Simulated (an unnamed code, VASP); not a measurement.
## Two plane-wave programs on Sr

```
Sr
1.0
     0.00000    2.90289    2.90289
     2.90289    0.00000    2.90289
     2.90289    2.90289    0.00000
Sr
1
Direct
  0.00000 0.00000 0.00000
```

Alike in both runs: task relaxation of cell and atoms; functional LDA; k mesh 13 × 13 × 13; occupations fermi-dirac, width 0.05 eV; no spin polarisation.

|  | VASP | unnamed code |
| --- | --- | --- |
| version | VASP 6.6.1 | unnamed code |
| potentials or method | VASP PAW LDA potentials, release 64 (Sr_sv) | PAW with the unnamed code's default frozen-core files, scalar-relativistic |
| plane-wave cutoff (eV) | 600 | 420 |
| valence electrons in the cell | 10 | 10 |

VASP gave:

```
relaxed volume (Å³/atom)                                                      : 48.58
relaxed length of the cell vector where the two differ most in proportion (Å) : 4.096
```

What did the unnamed code give for the same quantities?

Relaxed volume (Å³/atom): 48.59; relaxed length of the cell vector where the two differ most in proportion (Å): 4.096.

LDA's correlation is that of Perdew and Zunger in VASP and of Perdew and Wang (1992) in the unnamed code.

Run times:

- unnamed code: 7 s of wall time on 1 thread of an Arm Neoverse V2, started by `dft run input.yaml --threads 1 --pin off --max-ram 2048MiB --backend cpu --events-out ev --progress --plain --runs-dir out`.

Each run was timed once on a shared host, so it is rough. The unnamed code's time covers its whole relaxation, of 4 steps. The unnamed code was a development build.
